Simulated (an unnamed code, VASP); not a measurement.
One calculation of TiO2, two programs

Contents of INCAR:

```
SYSTEM = TiO2
ALGO     = Normal         ! electronic algorithm
EDIFF    = 1E-7           ! SCF threshold, eV
ENCUT    = 520            ! plane-wave cutoff, eV
GGA      = PE             ! functional
ISIF     = 2              ! what is computed and relaxed
ISMEAR   = 0              ! smearing method
LASPH    = .True.         ! aspherical terms in the spheres
LCHARG   = .True.         ! write CHGCAR
LDAU     = .True.         ! DFT+U
LDAUJ    = 0 0          
LDAUL    = 2 -1           ! shell
LDAUPRINT= 1            
LDAUTYPE = 2            
LDAUU    = 4 0            ! U, eV
LELF     = .True.         ! ELF
LMAXMIX  = 4              ! l up to which the mixer works
LREAL    = .False.        ! projectors in reciprocal space
LVHAR    = .True.       
LWAVE    = .False.        ! write WAVECAR
NBANDS   = 33             ! bands
NELM     = 150            ! most SCF steps
PREC     = Accurate       ! precision mode
SIGMA    = 0.05           ! smearing width, eV
```

File KPOINTS:

```
k-points
0
Gamma
  6 6 10
  0 0 0
```

Contents of POSCAR:

```
TiO2
1.0
    4.6403824120      0.0000000000      0.0000000000
    0.0000000000      4.6403824120      0.0000000000
    0.0000000000      0.0000000000      3.0063836717
Ti O
2 4
Direct
    0.0000000000      0.0000000000     -0.0249469157
    0.5000000000      0.5000000000      0.5249469157
    0.3056475955      0.3056475955      0.0029336918
    0.1943524045      0.8056475955      0.4970663082
    0.6943524045      0.6943524045      0.0029336918
    0.8056475955      0.1943524045      0.4970663082
```

Input for the unnamed code:

```yaml
crystal:
  lattice:
    - [4.640382412, 0.0, 0.0]
    - [0.0, 4.640382412, 0.0]
    - [0.0, 0.0, 3.0063836717]
  atoms:
    - { symbol: Ti, position: [0.0, 0.0, -0.0249469157] }
    - { symbol: Ti, position: [0.5, 0.5, 0.5249469157] }
    - { symbol: O, position: [0.3056475955, 0.3056475955, 0.0029336918] }
    - { symbol: O, position: [0.1943524045, 0.8056475955, 0.4970663082] }
    - { symbol: O, position: [0.6943524045, 0.6943524045, 0.0029336918] }
    - { symbol: O, position: [0.8056475955, 0.1943524045, 0.4970663082] }
basis:
  ecutwfc: 420
kpoints:
  mp_grid: { grid: [6, 6, 10] }
hamiltonian:
  xc: pbe
  hubbard: { sites: [{ species: Ti, l: d, u_eff: 4.0 }] }
scf:
  occupations: { method: gaussian, width: 0.05 }
output:
  forces: true
  stress: true
  eigenvalues: true
```

Change from the starting cell: mode 4 (129.8 1/cm) frozen in, largest displacement +0.075 Å.

Alike in both runs: task single point; functional PBE; k mesh 6 × 6 × 10; occupations gaussian, width 0.05 eV; no spin polarisation; Hubbard terms Ti d U = 4.0 eV.

```csv
,VASP,unnamed code
version,VASP 6.6.1,unnamed code
potentials or method,"VASP PAW PBE potentials, release 64 (Ti_sv, O)","scalar-relativistic, plane waves, PAW"
plane-wave cutoff (eV),520,420
valence electrons in the cell,48,48
```

|  | VASP | unnamed code | unnamed code less VASP |
| --- | --- | --- | --- |
| gap on the k mesh at the Fermi level (eV) | 2.37 | 2.32 | -0.050 |
| least direct gap on the mesh (eV) | 2.38 | 2.37 | -0.015 |
| pressure (GPa) | 4.6 | 0.5 | -4.08 |
| traceless stress, the component that is largest in VASP (GPa) | 0.73 | 0.21 | -0.519 |
| rms of the force components (eV/Å) | 0.195 | 0.085 | -0.1102 |

The programs project onto different local orbitals, so the same U acts differently, and such runs can settle in different states. Atom by atom the forces differ by 0.122 eV/Å (rms over components).

How long it took:

- unnamed code: 19 s of wall time on 2 threads of an Intel Xeon at 2.5 GHz (Skylake/Cascade Lake), started by `dft run input.yaml --threads 2 --pin off --max-ram 5120MiB --backend cpu --events-out ev --progress --plain --runs-dir out`.

Each time is that of a single run on a host shared with other jobs, which can slow it. A run may also have computed things that aren't shown. The unnamed code was a development build.
